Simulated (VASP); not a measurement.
# CaAlPd3 (Pm-3m) in VASP: single point with r2SCAN

Aim: the single point of CaAlPd3 with r2SCAN.

Program: VASP 6.6.1. These are calculated values, not measurements. Logs are shortened: lines on timing, memory, paths and dates and some standing lists are left out, and cuts for length are marked.

### 1 The cell of the first run

Symmetry: Pm-3m, No. 221, cubic system. The conventional cell has a = 4.017 Å, b = 4.017 Å, c = 4.017 Å, α = 90.00°, β = 90.00°, γ = 90.00°. Within 3.7 Å of Ca (site symmetry m-3m) lie 12 Pd at 2.84 Å and 8 Al at 3.48 Å. Within 2.7 Å of Al (site symmetry m-3m) lie 6 Pd at 2.01 Å. Within 2.7 Å of Pd (site symmetry 4/mmm) lie 2 Al at 2.01 Å.

### 2 Single point, r2SCAN

The input, POSCAR:

```
CaAlPd3
1.0
    4.0165720000      0.0000000000      0.0000000000
    0.0000000000      4.0165720000      0.0000000000
    0.0000000000      0.0000000000      4.0165720000
Ca Al Pd
1 1 3
Direct
    0.0000000000      0.0000000000      0.0000000000
    0.5000000000      0.5000000000      0.5000000000
    0.0000000000      0.5000000000      0.5000000000
    0.5000000000      0.0000000000      0.5000000000
    0.5000000000      0.5000000000      0.0000000000
```

The input, INCAR.step1:

```
SYSTEM = CaAlPd3
PREC = Accurate ; ENCUT = 550
ISMEAR = 1 ; SIGMA = 0.0383
LREAL = .FALSE. ; LASPH = .TRUE.
NELM = 120 ; NBANDS = 30
GGA = PE ; ALGO = Normal
EDIFF = 1E-5 ; LWAVE = .TRUE.
LCHARG = .FALSE. ; GGA_COMPAT = .FALSE.
```

The input, INCAR.step2:

```
SYSTEM = CaAlPd3
PREC = Accurate ; ENCUT = 550
EDIFF = 1E-6 ; ISMEAR = 1
SIGMA = 0.0383 ; LREAL = .FALSE.
LASPH = .TRUE. ; NELM = 120
ALGO = Normal ; ISIF = 2
LWAVE = .FALSE. ; LCHARG = .TRUE.
METAGGA = R2SCAN ; LMIXTAU = .TRUE.
LELF = .TRUE. ; LVHAR = .TRUE.
NBANDS = 30 ; ISTART = 1
GGA_COMPAT = .FALSE.
```

The input, KPOINTS:

```
regular mesh
0
G
  6 6 6
  0 0 0
```

Potentials or basis: VASP PAW PBE potentials, release 64 (Ca_sv, Al, Pd).

On the command line:

```sh
cat potpaw_PBE.64/Ca_sv/POTCAR potpaw_PBE.64/Al/POTCAR potpaw_PBE.64/Pd/POTCAR > POTCAR
cp INCAR.step1 INCAR
mpirun -np 1 vasp_std > vasp.out
cp INCAR.step2 INCAR
mpirun -np 1 vasp_std > vasp.out
```

OUTCAR:

```text
SYSTEM = CaAlPd3
   PREC = Accurate
   ENCUT = 550
   EDIFF = 1E-6
   ISMEAR = 1
   LREAL = .FALSE.
   LASPH = .TRUE.
   NELM = 120
   ISIF = 2
   METAGGA = R2SCAN
   ISTART = 1

 ion  position               nearest neighbor table
   1  0.000  0.000  0.000-   3 2.84   4 2.84   5 2.84   3 2.84   4 2.84   3 2.84   5 2.84   3 2.84
                             4 2.84   5 2.84   4 2.84   5 2.84
   2  0.500  0.500  0.500-   3 2.01   4 2.01   5 2.01   5 2.01   4 2.01   3 2.01
   3  0.000  0.500  0.500-   2 2.01   2 2.01   4 2.84   5 2.84   1 2.84   5 2.84   1 2.84   4 2.84
                             1 2.84   1 2.84   4 2.84   5 2.84   5 2.84   4 2.84
   4  0.500  0.000  0.500-   2 2.01   2 2.01   3 2.84   5 2.84   1 2.84   5 2.84   1 2.84   3 2.84
                             5 2.84   5 2.84   1 2.84   3 2.84   1 2.84   3 2.84
   5  0.500  0.500  0.000-   2 2.01   2 2.01   3 2.84   4 2.84   1 2.84   3 2.84   4 2.84   1 2.84
                             4 2.84   4 2.84   1 2.84   3 2.84   3 2.84   1 2.84

  LATTYP: Found a simple cubic cell.
 ALAT       =     4.0165720000

  Lattice vectors:

 A1 = (   4.0165720000,   0.0000000000,   0.0000000000)
 A2 = (   0.0000000000,   4.0165720000,   0.0000000000)
 A3 = (   0.0000000000,   0.0000000000,   4.0165720000)

Analysis of symmetry for initial positions (statically):
=====================================================================
 Subroutine PRICEL returns:
 Original cell was already a primitive cell.

 Routine SETGRP: Setting up the symmetry group for a
 simple cubic supercell.

 Subroutine GETGRP returns: Found 48 space group operations
 (whereof 48 operations were pure point group operations)
 out of a pool of 48 trial point group operations.

The static configuration has the point symmetry O_h .

Analysis of symmetry for dynamics (positions and initial velocities):
=====================================================================
 Subroutine PRICEL returns:
 Original cell was already a primitive cell.

 Routine SETGRP: Setting up the symmetry group for a
 simple cubic supercell.

 Subroutine GETGRP returns: Found 48 space group operations
 (whereof 48 operations were pure point group operations)
 out of a pool of 48 trial point group operations.

The dynamic configuration has the point symmetry O_h .

 Subroutine INISYM returns: Found 48 space group operations
[... 96 lines left out ...]
   ENCUT  =  550.0 eV  40.42 Ry    6.36 a.u.   7.68  7.68  7.68*2*pi/ulx,y,z
   NELM   =    120;   NELMIN=  2; NELMDL=  0     # of ELM steps
   EDIFF  = 0.1E-05   stopping-criterion for ELM
   LREAL  =      F    real-space projection
   EDIFFG = 0.1E-04   stopping-criterion for IOM
   NSW    =      0    number of steps for IOM
   IBRION =     -1    ionic relax: 0-MD 1-quasi-New 2-CG
   NFREE  =      0    steps in history (QN), initial steepest desc. (CG)
   ISIF   =      2    stress and relaxation
   ISYM   =      2    0-nonsym 1-usesym 2-fastsym
   POTIM  = 0.5000    time-step for ionic-motion
   TEBEG  =    0.0;   TEEND  =   0.0 temperature during run
   PSTRESS=    0.0 pullay stress
   NELECT =      43.0000    total number of electrons
   NUPDOWN=      -1.0000    fix difference up-down
   EMIN   =  10.00;   EMAX   =-10.00  energy-range for DOS
   EFERMI =   0.00;   METHOD = LEGACY
   ISMEAR =     1;   SIGMA  =   0.04  broadening in eV -4-tet -1-fermi 0-gaus
   EFERMI_NEDOS =   21; number of points for ismear=-14 and -15
   IALGO  =     38    algorithm
   IMIX   =      4    mixing-type and parameters
     AMIX     =   0.40;   BMIX     =  1.00
     AMIX_MAG =   1.60;   BMIX_MAG =  1.00
  volume/ion in A,a.u.               =      12.96        87.46
  Fermi-wavevector in a.u.,A,eV,Ry     =   1.427936  2.698408 27.742298  2.039001
  Thomas-Fermi vector in A             =   2.548052
   LORBIT       =      0    0 simple, 1 ext, 2 COOP (PROOUT), +10 PAW based schemes
   METAGGA = R2SCAN    functional components
   LHFCALC =     F    Hartree Fock is set to
   AEXX    =    0.0000 exact exchange contribution
   IVDW    =     0    specifies the selected vdW correction
   LEPSILON=     F    determine dielectric tensor
   LRPA    =     F    only Hartree local field effects (RPA)
 non-spin polarized calculation
 Methfessel and Paxton  Order N= 1 SIGMA  =   0.04
  energy-cutoff  :      550.00
  volume of cell :       64.80
 maximum number of plane-waves:      1924
 NGX is ok and might be reduce to    32

 number of electron      42.9999986 magnetization

 Free energy of the ion-electron system (eV)
  ---------------------------------------------------
  ext. energy  EPLUGINS =         0.00000000
  ---------------------------------------------------
  free energy    TOTEN  =       -78.06811952 eV

  energy without entropy =      -78.06714062  energy(sigma->0) =      -78.06779322

 E-fermi :  12.0078     XC(G=0): -13.9335

 val. band max:       12.0034768265   @ k =   0.5000   0.3333   0.1667
 cond. band min:      12.0707316577   @ k =   0.5000   0.3333   0.3333
 fundamental gap:      0.0672548312
 Fermi energy:        12.0077535396

 k-point     1 :       0.0000    0.0000    0.0000
  band No.  band energies     occupation
      1     -30.1659      2.00000
      2     -10.4265      2.00000
      3     -10.4265      2.00000
      4     -10.4265      2.00000
      5       0.2717      2.00000
      6       4.1857      2.00000
[... 649 lines left out ...]
     29      20.2112      0.00000
     30      20.2112      0.00000

------------------------ aborting loop because EDIFF is reached ----------------------------------------

  FORCE on cell =-STRESS in cart. coord.  units (eV):
  Direction    XX          YY          ZZ          XY          YZ          ZX
  --------------------------------------------------------------------------------------
  -------------------------------------------------------------------------------------
  Total       38.6106385     38.6106385     38.6106385      0.0000000      0.0000000      0.0000000
  in kB      954.6647712    954.6647712    954.6647712      0.0000000      0.0000000      0.0000000
  external PRESSURE =     954.6647712 kB  Pullay stress =       0.0000000 kB

 VOLUME and BASIS-vectors are now :
 -----------------------------------------------------------------------------
  energy-cutoff  :      550.00
  volume of cell :       64.80
      direct lattice vectors                 reciprocal lattice vectors
     4.016572000  0.000000000  0.000000000     0.248968523  0.000000000  0.000000000
     0.000000000  4.016572000  0.000000000     0.000000000  0.248968523  0.000000000
     0.000000000  0.000000000  4.016572000     0.000000000  0.000000000  0.248968523

 POSITION                                       TOTAL-FORCE (eV/Angst)
 -----------------------------------------------------------------------------------
      0.00000      0.00000      0.00000         0.000000      0.000000      0.000000
      2.00829      2.00829      2.00829         0.000000      0.000000      0.000000
      0.00000      2.00829      2.00829         0.000000      0.000000      0.000000
      2.00829      0.00000      2.00829         0.000000      0.000000      0.000000
      2.00829      2.00829      0.00000         0.000000      0.000000      0.000000
 -----------------------------------------------------------------------------------
    total drift:                                0.000000     -0.000000     -0.000000

  FREE ENERGIE OF THE ION-ELECTRON SYSTEM (eV)
  ---------------------------------------------------
  free  energy   TOTEN  =       -78.0681195166 eV

  energy  without entropy=      -78.0671406237  energy(sigma->0) =      -78.06779322
```

OUTCAR.step1:

```text
SYSTEM = CaAlPd3
   PREC = Accurate
   ENCUT = 550
   ISMEAR = 1
   LREAL = .FALSE.
   LASPH = .TRUE.
   NELM = 120
[... 889 lines left out ...]
      0.00000      2.00829      2.00829         0.000000      0.000000      0.000000
      2.00829      0.00000      2.00829         0.000000      0.000000      0.000000
      2.00829      2.00829      0.00000         0.000000      0.000000      0.000000
 -----------------------------------------------------------------------------------
    total drift:                                0.000000     -0.000000     -0.000000

  FREE ENERGIE OF THE ION-ELECTRON SYSTEM (eV)
  ---------------------------------------------------
  free  energy   TOTEN  =       -16.1077088297 eV

  energy  without entropy=      -16.1067036508  energy(sigma->0) =      -16.10737377
```

OSZICAR.step1:

```text
N       E                     dE             d eps       ncg     rms          rms(c)
DAV:   1     0.358637299520E+03    0.35864E+03   -0.22538E+04  1200   0.150E+03
DAV:   2    -0.441203427165E+01   -0.36305E+03   -0.34916E+03  1266   0.379E+02
DAV:   3    -0.171861240328E+02   -0.12774E+02   -0.12607E+02  1470   0.735E+01
DAV:   4    -0.177798427631E+02   -0.59372E+00   -0.59248E+00  1820   0.109E+01
DAV:   5    -0.177868054553E+02   -0.69627E-02   -0.69624E-02  1472   0.123E+00    0.200E+01
DAV:   6    -0.163620358203E+02    0.14248E+01   -0.49097E+00  1396   0.156E+01    0.723E+00
DAV:   7    -0.161706763148E+02    0.19136E+00   -0.29951E-01  1398   0.418E+00    0.418E+00
DAV:   8    -0.161098237388E+02    0.60853E-01   -0.41890E-02  1604   0.114E+00    0.601E-01
DAV:   9    -0.161078279733E+02    0.19958E-02   -0.41970E-03  1356   0.397E-01    0.314E-01
DAV:  10    -0.161077417582E+02    0.86215E-04   -0.68296E-04  1424   0.145E-01    0.903E-02
DAV:  11    -0.161077056942E+02    0.36064E-04   -0.77467E-05  1366   0.587E-02    0.274E-02
DAV:  12    -0.161077088297E+02   -0.31355E-05   -0.25635E-06   820   0.101E-02
   1 F= -.16107709E+02 E0= -.16107374E+02  d E =-.100518E-02
```

Run time: 2.3 min. Hardware: 1 thread of Intel Xeon 8481C, shared host; peak memory 0.21 GiB.

What came out:

```
Free energy            : -78.0681 eV
Pressure               : 95.5 GPa
Band gap on the k mesh : zero (an odd number of electrons rules out a gap without spin polarisation)
```

Caveat: the cell stands under pressure; the PAW data sets were made with another functional, which shifts forces and pressure a little.

The gap in the log of VASP goes by the Fermi energy; the results here count the filled bands.